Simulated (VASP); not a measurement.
# Li: single point with PBE

Crystal: Li.

```
CELL_PARAMETERS angstrom
3.03439 0.00000 0.00000
-1.51719 2.62786 0.00000
0.00000 0.00000 10.21621
ATOMIC_POSITIONS crystal
Li 0.00000 0.00000 0.00000
Li 0.33333 0.66667 0.25000
Li 0.00000 0.00000 0.50000
Li 0.66667 0.33333 0.75000
```

This isn't the form of Li at room conditions, which is bcc.

```yaml
Program: VASP 6.6.1
Task: single point
Functional: PBE
Potentials_or_basis: VASP PAW PBE potentials, release 64 (Li_sv)
Cutoff: 750 eV
k_mesh: 6 × 6 × 2
Occupations: gaussian, width 0.12 eV
Spin: no spin polarisation
Dipole_correction: no
Further_INCAR_settings: ALGO = Normal; EDIFF = 1e-06; NBANDS = 14
```

```
Pressure               : -0.2 GPa
Band gap on the k mesh : zero (bands 6 and 7 overlap by 4.15 eV)
```

Stress tensor (GPa, compression positive):
```
 0.66  0.00  0.00
 0.00  0.66  0.00
 0.00  0.00 -1.87
```

Levels at points of the mesh, in eV from the Fermi level:
```csv
k point,band 3,band 4,band 5,band 6,band 7,band 8,band 9,band 10
"(0.00, 0.00, 0.00)",-46.45,-46.45,-3.50,-2.43,-2.43,-0.10,2.72,7.55
"(0.50, 0.00, 0.00)",-46.44,-46.44,0.07,0.61,0.78,1.36,3.44,3.50
"(0.00, 0.00, 0.50)",-46.45,-46.45,-3.23,-3.23,-1.15,-1.15,4.41,4.41
"(0.50, 0.00, 0.50)",-46.44,-46.44,0.25,0.25,1.15,1.15,3.74,3.74
```

Wall time 61 s on 1 thread of Intel Xeon 8259CL (shared host), peak memory 0.25 GiB.

Caveat: the k points lie up to 0.40 Å⁻¹ apart, too coarse for converged energies and pressures of a metal.
